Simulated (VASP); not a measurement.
# Gd (Fd-3m) in VASP: further runs, part 2 of 2

VASP 6.6.1. Earlier steps stand in the parts before.

## (3) Electric field gradients, PBE, collinear spin, ferromagnetic start (volume scaled by 1.06)

INCAR

```
PREC = Accurate
ENCUT = 520
EDIFF = 1E-8
ISMEAR = -1
SIGMA = 0.03
LREAL = F
LASPH = T
NELM = 150
ALGO = Normal
ISIF = 2
LWAVE = F
LCHARG = F
ISPIN = 2
MAGMOM = 7 7
LORBIT = 11
LMAXMIX = 6
GGA = PE
LEFG = T
NBANDS = 29
```

KPOINTS

```
Automatic mesh
0
Gamma
  9 9 9
```

POSCAR

```
Gd
1.0
    0.0000000000      3.5633941443      3.5633941443
    3.5633941443      0.0000000000      3.5633941443
    3.5633941443      3.5633941443      0.0000000000
Gd
2
Direct
    0.0000000000      0.0000000000      0.0000000000
    0.2500000000      0.2500000000      0.2500000000
```

Potentials or basis: VASP PAW PBE potentials, release 64 (Gd).

Command:

```bash
cat potpaw_PBE.64/Gd/POTCAR > POTCAR
mpirun -np 1 vasp_std > vasp.out
```

OUTCAR:

```text
PREC = Accurate
   ENCUT = 520
   EDIFF = 1E-8
   ISMEAR = -1
   LREAL = F
   LASPH = T
   NELM = 150
   ISIF = 2
   ISPIN = 2
   LORBIT = 11
   GGA = PE

 ion  position               nearest neighbor table
   1  0.000  0.000  0.000-   2 3.09   2 3.09   2 3.09   2 3.09
   2  0.250  0.250  0.250-   1 3.09   1 3.09   1 3.09   1 3.09

  LATTYP: Found a face centered cubic cell.
 ALAT       =     7.1267882886

  Lattice vectors:

 A1 = (   0.0000000000,   3.5633941443,   3.5633941443)
 A2 = (   3.5633941443,   0.0000000000,   3.5633941443)
 A3 = (   3.5633941443,   3.5633941443,   0.0000000000)

Analysis of symmetry for initial positions (statically):
=====================================================================
 Subroutine PRICEL returns:
 Original cell was already a primitive cell.

 Routine SETGRP: Setting up the symmetry group for a
 face centered cubic supercell.

 Subroutine GETGRP returns: Found 48 space group operations
 (whereof 24 operations were pure point group operations)
 out of a pool of 48 trial point group operations.

The static configuration has the point symmetry T_d .
 The point group associated with its full space group is O_h .

Analysis of symmetry for dynamics (positions and initial velocities):
=====================================================================
 Subroutine PRICEL returns:
 Original cell was already a primitive cell.

 Routine SETGRP: Setting up the symmetry group for a
 face centered cubic supercell.

 Subroutine GETGRP returns: Found 48 space group operations
 (whereof 24 operations were pure point group operations)
 out of a pool of 48 trial point group operations.

The dynamic configuration has the point symmetry T_d .
 The point group associated with its full space group is O_h .

Analysis of structural, dynamic, and magnetic symmetry:
=====================================================================
 Subroutine PRICEL returns:
 Original cell was already a primitive cell.

 Routine SETGRP: Setting up the symmetry group for a
 face centered cubic supercell.

 Subroutine GETGRP returns: Found 48 space group operations
 (whereof 24 operations were pure point group operations)
 out of a pool of 48 trial point group operations.

The overall configuration has the point symmetry T_d .
 The point group associated with its full space group is O_h .

 Subroutine INISYM returns: Found 48 space group operations
 (whereof 24 operations are pure point group operations),
 and found     1 'primitive' translations

----------------------------------------------------------------------------------------

                                     Primitive cell

  volume of cell :      90.4944

  direct lattice vectors                    reciprocal lattice vectors
     0.000000000  3.563394144  3.563394144    -0.140315660  0.140315660  0.140315660
     3.563394144  0.000000000  3.563394144     0.140315660 -0.140315660  0.140315660
     3.563394144  3.563394144  0.000000000     0.140315660  0.140315660 -0.140315660

[... 114 lines left out ...]
 spin polarized calculation
  energy-cutoff  :      520.00
  volume of cell :       90.49
 maximum number of plane-waves:      2454
 NGX is ok and might be reduce to    40
   NGX = 19   NGY = 19   NGZ = 19

 number of electron      36.0000015 magnetization      15.6007068

 Free energy of the ion-electron system (eV)
  ---------------------------------------------------
  ext. energy  EPLUGINS =         0.00000000
  ---------------------------------------------------
  free energy    TOTEN  =       -19.97585811 eV

  energy without entropy =      -19.95629043  energy(sigma->0) =      -19.96607427

 E-fermi :   1.2537     XC(G=0):  -8.4535

 val. band max:        1.2507507711   @ k =   0.4444   0.2222   0.0000
 cond. band min:       1.2630360954   @ k =   0.3333   0.1111   0.0000
 fundamental gap:      0.0122853243
 Fermi energy:         1.2537154016

 spin component 1

 k-point     1 :       0.0000    0.0000    0.0000
  band No.  band energies     occupation
      1     -44.3795      1.00000
      2     -44.1133      1.00000
      3     -22.1048      1.00000
      4     -22.1048      1.00000
      5     -22.1048      1.00000
      6     -21.4009      1.00000
[... 757 lines left out ...]
     28       1.4997      0.00027
     29       2.5237      0.00000

 [... further k-points ...]

 spin component 2

 k-point     1 :       0.0000    0.0000    0.0000
  band No.  band energies     occupation
      1     -41.1246      1.00000
      2     -40.8122      1.00000
      3     -19.7112      1.00000
      4     -19.7112      1.00000
      5     -19.7112      1.00000
      6     -18.9177      1.00000
[... 757 lines left out ...]
     28       3.0358      0.00000
     29       4.0757      0.00000

 [... further k-points ...]

------------------------ aborting loop because EDIFF is reached ----------------------------------------

  FORCE on cell =-STRESS in cart. coord.  units (eV):
  Direction    XX          YY          ZZ          XY          YZ          ZX
  --------------------------------------------------------------------------------------
  -------------------------------------------------------------------------------------
  Total       -0.1040292     -0.1040292     -0.1040292      0.0000000     -0.0000000     -0.0000000
  in kB       -1.8418071     -1.8418071     -1.8418071      0.0000000     -0.0000000     -0.0000000
  external PRESSURE =      -1.8418071 kB  Pullay stress =       0.0000000 kB

 VOLUME and BASIS-vectors are now :
 -----------------------------------------------------------------------------
  energy-cutoff  :      520.00
  volume of cell :       90.49
      direct lattice vectors                 reciprocal lattice vectors
     0.000000000  3.563394144  3.563394144    -0.140315660  0.140315660  0.140315660
     3.563394144  0.000000000  3.563394144     0.140315660 -0.140315660  0.140315660
     3.563394144  3.563394144  0.000000000     0.140315660  0.140315660 -0.140315660

 POSITION                                       TOTAL-FORCE (eV/Angst)
 -----------------------------------------------------------------------------------
      0.00000      0.00000      0.00000        -0.000000     -0.000000     -0.000000
      1.78170      1.78170      1.78170         0.000000      0.000000      0.000000
 -----------------------------------------------------------------------------------
    total drift:                               -0.000000     -0.000000      0.000000

  FREE ENERGIE OF THE ION-ELECTRON SYSTEM (eV)
  ---------------------------------------------------
  free  energy   TOTEN  =       -19.9758581080 eV

  energy  without entropy=      -19.9562904300  energy(sigma->0) =      -19.96607427

 Electric field gradients (V/A^2)
---------------------------------------------------------------------
 ion       V_xx      V_yy      V_zz      V_xy      V_xz      V_yz
---------------------------------------------------------------------
   1       0.000    -0.000    -0.000    -0.002    -0.002    -0.002
   2       0.000    -0.000    -0.000    -0.002    -0.002    -0.002
---------------------------------------------------------------------

 Electric field gradients after diagonalization (V/A^2)
 (convention: |V_zz| > |V_xx| > |V_yy|)
----------------------------------------------------------------------
 ion       V_xx      V_yy      V_zz     asymmetry (V_yy - V_xx)/ V_zz
----------------------------------------------------------------------
   1       0.002     0.002    -0.004       0.000
   2       0.002     0.002    -0.004       0.000
----------------------------------------------------------------------

           NMR quadrupolar parameters

 Cq : quadrupolar parameter    Cq=e*Q*V_zz/h
 eta: asymmetry parameters     (V_yy - V_xx)/ V_zz
 Q  : nuclear electric quadrupole moment in mb (millibarn)
----------------------------------------------------------------------
 ion       Cq(MHz)       eta       Q (mb)
----------------------------------------------------------------------
   1      -0.000       0.000       1.000
   2      -0.000       0.000       1.000
----------------------------------------------------------------------

 total charge

# of ion       s       p       d       f       tot
--------------------------------------------------
    1        2.080   5.519   0.659   7.064  15.323
    2        2.080   5.519   0.659   7.064  15.323
--------------------------------------------------
tot          4.161  11.037   1.319  14.128  30.645

 magnetization (x)

# of ion       s       p       d       f       tot
--------------------------------------------------
    1        0.032  -0.073   0.358   6.720   7.037
    2        0.032  -0.073   0.358   6.720   7.037
--------------------------------------------------
tot          0.064  -0.147   0.717  13.440  14.074
```

It took 13 min on 1 thread of Intel Xeon Platinum 8259CL at 2.50GHz (Skylake/Cascade Lake), shared host; peak memory 0.38 GiB.

Results:

| Quantity | Value |
| --- | --- |
| Free energy | -19.9759 eV |
| Pressure | -0.2 GPa |
| Net moment | 15.60 μB per cell |
| Site moments | Gd +7.04 μB |
| Valence electrons inside the program's atomic spheres | Gd 15.32 |

Levels at points of the mesh, in eV from the Fermi level:
Spin up:
```tsv
k point	band 23	band 24	band 25	band 26	band 27	band 28	band 29
(0.00, 0.00, 0.00)	-3.92	-0.55	-0.55	0.14	0.14	0.14	1.81
```
Spin down:
```tsv
k point	band 7	band 8	band 9	band 10	band 11	band 12	band 13	band 14
(0.00, 0.00, 0.00)	-20.17	-20.17	-3.07	0.15	0.36	0.36	0.36	0.37
```

Caveat: without QUAD_EFG the Cq values of the log hold for a quadrupole moment of 1 mb, not for the nuclei; spin-orbit coupling is left out, which moves the levels of the heavy elements. The state reached can hang on the start; a lower one may exist.
